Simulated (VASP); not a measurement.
# CaO (Fm-3m) in VASP: single point with r2SCAN+rVV10

Aim: the single point of CaO with r2SCAN+rVV10.

All numbers are computed with VASP 6.6.1; they aren't measurements. Logs are shortened: lines on timing, memory, paths and dates and some standing lists are left out, and cuts for length are marked.

## 1. The cell of the first run

Symmetry: Fm-3m, No. 225, cubic system. The conventional cell has a = 4.781 Å, b = 4.781 Å, c = 4.781 Å, α = 90.00°, β = 90.00°, γ = 90.00°. Within 3.2 Å of Ca (site symmetry m-3m) lie 6 O at 2.39 Å. O (site symmetry m-3m) has 6 Ca at 2.39 Å within 3.2 Å.

## 2. Single point, r2SCAN+rVV10

POSCAR reads:

```
CaO
1.0
    0.0000000000      2.3903322632      2.3903322632
    2.3903322632      0.0000000000      2.3903322632
    2.3903322632      2.3903322632      0.0000000000
Ca O
1 1
Direct
    0.0000000000      0.0000000000      0.0000000000
    0.5000000000      0.5000000000      0.5000000000
```

INCAR.step1 reads:

```
SYSTEM = CaO
  PREC = Accurate
  ENCUT = 660
  ISMEAR = 0
  SIGMA = 0.02
  LREAL = .False.
  LASPH = .True.
  NELM = 120
  NBANDS = 15
  GGA = PE
  ALGO = Normal
  EDIFF = 1E-5
  LWAVE = .True.
  LCHARG = .False.
  GGA_COMPAT = .False.
```

INCAR.step2 reads:

```
SYSTEM = CaO
  PREC = Accurate
  ENCUT = 660
  EDIFF = 1E-6
  ISMEAR = 0
  SIGMA = 0.02
  LREAL = .False.
  LASPH = .True.
  NELM = 120
  ALGO = Normal
  ISIF = 2
  LWAVE = .False.
  LCHARG = .False.
  METAGGA = R2SCAN
  LMIXTAU = .True.
  LUSE_VDW = .True.
  IVDW_NL = 2
  BPARAM = 11.95
  CPARAM = 0.0093
  NBANDS = 15
  ISTART = 1
  GGA_COMPAT = .False.
```

KPOINTS reads:

```
Automatic mesh
0
Gamma
  8 8 8
  0 0 0
```

Potentials or basis: VASP PAW PBE potentials, release 64 (Ca_sv, O).

Command:

```
$ cat potpaw_PBE.64/Ca_sv/POTCAR potpaw_PBE.64/O/POTCAR > POTCAR
$ cp INCAR.step1 INCAR
$ mpirun -np 1 vasp_std > vasp.out
$ cp INCAR.step2 INCAR
$ mpirun -np 1 vasp_std > vasp.out
```

OUTCAR:

```text
SYSTEM = CaO
   PREC = Accurate
   ENCUT = 660
   EDIFF = 1E-6
   ISMEAR = 0
   LREAL = .False.
   LASPH = .True.
   NELM = 120
   ISIF = 2
   METAGGA = R2SCAN
   IVDW_NL = 2
   BPARAM = 11.95
   ISTART = 1

 ion  position               nearest neighbor table
   1  0.000  0.000  0.000-   2 2.39   2 2.39   2 2.39   2 2.39   2 2.39   2 2.39
   2  0.500  0.500  0.500-   1 2.39   1 2.39   1 2.39   1 2.39   1 2.39   1 2.39

  LATTYP: Found a face centered cubic cell.
 ALAT       =     4.7806645264

  Lattice vectors:

 A1 = (   0.0000000000,   2.3903322632,   2.3903322632)
 A2 = (   2.3903322632,   0.0000000000,   2.3903322632)
 A3 = (   2.3903322632,   2.3903322632,   0.0000000000)

Analysis of symmetry for initial positions (statically):
=====================================================================
 Subroutine PRICEL returns:
 Original cell was already a primitive cell.

 Routine SETGRP: Setting up the symmetry group for a
 face centered cubic supercell.

 Subroutine GETGRP returns: Found 48 space group operations
 (whereof 48 operations were pure point group operations)
 out of a pool of 48 trial point group operations.

The static configuration has the point symmetry O_h .

Analysis of symmetry for dynamics (positions and initial velocities):
=====================================================================
 Subroutine PRICEL returns:
 Original cell was already a primitive cell.

 Routine SETGRP: Setting up the symmetry group for a
 face centered cubic supercell.

 Subroutine GETGRP returns: Found 48 space group operations
 (whereof 48 operations were pure point group operations)
 out of a pool of 48 trial point group operations.

The dynamic configuration has the point symmetry O_h .

 Subroutine INISYM returns: Found 48 space group operations
 (whereof 48 operations are pure point group operations),
 and found     1 'primitive' translations

----------------------------------------------------------------------------------------

                                     Primitive cell

  volume of cell :      27.3152

  direct lattice vectors                    reciprocal lattice vectors
     0.000000000  2.390332263  2.390332263    -0.209175941  0.209175941  0.209175941
     2.390332263  0.000000000  2.390332263     0.209175941 -0.209175941  0.209175941
     2.390332263  2.390332263  0.000000000     0.209175941  0.209175941 -0.209175941

  length of vectors
[... 93 lines left out ...]
   NELECT =      16.0000    total number of electrons
   NUPDOWN=      -1.0000    fix difference up-down
   EMIN   =  10.00;   EMAX   =-10.00  energy-range for DOS
   EFERMI =   0.00;   METHOD = LEGACY
   ISMEAR =     0;   SIGMA  =   0.02  broadening in eV -4-tet -1-fermi 0-gaus
   EFERMI_NEDOS =   21; number of points for ismear=-14 and -15
   IALGO  =     38    algorithm
   IMIX   =      4    mixing-type and parameters
     AMIX     =   0.40;   BMIX     =  1.00
     AMIX_MAG =   1.60;   BMIX_MAG =  1.00
  volume/ion in A,a.u.               =      13.66        92.17
  Fermi-wavevector in a.u.,A,eV,Ry     =   1.369767  2.588483 25.528072  1.876260
  Thomas-Fermi vector in A             =   2.495613
   LORBIT       =      0    0 simple, 1 ext, 2 COOP (PROOUT), +10 PAW based schemes
   METAGGA = R2SCAN    functional components
   LHFCALC =     F    Hartree Fock is set to
   AEXX    =    0.0000 exact exchange contribution
   IVDW_NL    =     2    kernel type
   BPARAM     =11.9500
   IVDW    =     0    specifies the selected vdW correction
   LEPSILON=     F    determine dielectric tensor
   LRPA    =     F    only Hartree local field effects (RPA)
 non-spin polarized calculation
 Gauss-broadening in eV      SIGMA  =   0.02
  energy-cutoff  :      660.00
  volume of cell :       27.32
 maximum number of plane-waves:      1067
   NGX = 15   NGY = 15   NGZ = 15

 number of electron      15.9999997 magnetization

 Free energy of the ion-electron system (eV)
  ---------------------------------------------------
  ext. energy  EPLUGINS =         0.00000000
  ---------------------------------------------------
  free energy    TOTEN  =       -19.03951251 eV

  energy without entropy =      -19.03951251  energy(sigma->0) =      -19.03951251

 E-fermi :   2.3136     XC(G=0): -11.2142

 val. band max:        2.0841239098   @ k =   0.0000   0.0000   0.0000
 cond. band min:       6.2360491368   @ k =   0.5000   0.5000   0.0000
 fundamental gap:      4.1519252270
 Fermi energy:         2.3135512871

 k-point     1 :       0.0000    0.0000    0.0000
  band No.  band energies     occupation
      1     -36.8621      2.00000
      2     -16.7448      2.00000
      3     -16.7448      2.00000
      4     -16.7448      2.00000
      5     -14.4205      2.00000
      6       2.0841      2.00000
      7       2.0841      2.00000
      8       2.0841      2.00000
      9       7.5851      0.00000
     10       8.9733      0.00000
     11       8.9733      0.00000
     12       8.9733      0.00000
     13      10.6166      0.00000
     14      10.6166      0.00000
[... 401 lines left out ...]
      2     -17.7787      2.00000
      3     -16.9951      2.00000
      4     -16.8765      2.00000
      5     -13.3792      2.00000
      6       0.0211      2.00000
      7       0.9458      2.00000
      8       1.0067      2.00000
      9       9.5156      0.00000
     10       9.5994      0.00000
     11      11.6483      0.00000
     12      11.8894      0.00000
     13      13.2177      0.00000
     14      14.9605      0.00000
     15      17.1524      0.00000

 [... further k-points ...]

------------------------ aborting loop because EDIFF is reached ----------------------------------------

  FORCE on cell =-STRESS in cart. coord.  units (eV):
  Direction    XX          YY          ZZ          XY          YZ          ZX
  --------------------------------------------------------------------------------------
  -------------------------------------------------------------------------------------
  Total        0.1551127      0.1551127      0.1551127      0.0000000      0.0000000      0.0000000
  in kB        9.0981502      9.0981502      9.0981502      0.0000000      0.0000000      0.0000000
  external PRESSURE =       9.0981502 kB  Pullay stress =       0.0000000 kB

 VOLUME and BASIS-vectors are now :
 -----------------------------------------------------------------------------
  energy-cutoff  :      660.00
  volume of cell :       27.32
      direct lattice vectors                 reciprocal lattice vectors
     0.000000000  2.390332263  2.390332263    -0.209175941  0.209175941  0.209175941
     2.390332263  0.000000000  2.390332263     0.209175941 -0.209175941  0.209175941
     2.390332263  2.390332263  0.000000000     0.209175941  0.209175941 -0.209175941

 POSITION                                       TOTAL-FORCE (eV/Angst)
 -----------------------------------------------------------------------------------
      0.00000      0.00000      0.00000         0.000000     -0.000000      0.000000
      2.39033      2.39033      2.39033        -0.000000      0.000000     -0.000000
 -----------------------------------------------------------------------------------
    total drift:                                0.000000      0.000000      0.000000

  FREE ENERGIE OF THE ION-ELECTRON SYSTEM (eV)
  ---------------------------------------------------
  free  energy   TOTEN  =       -19.0395125058 eV

  energy  without entropy=      -19.0395125058  energy(sigma->0) =      -19.03951251
```

It took 87 s on 1 thread of Intel Xeon (Emerald Rapids), shared host; peak memory 0.28 GiB.

Results:

* Free energy: -19.0395 eV
* Pressure: 0.9 GPa
* Band gap on the k mesh: 4.15 eV (least direct gap 4.52 eV)

Caveat: the PAW data sets were made with another functional, which shifts forces and pressure a little. A k mesh can miss the band edges.
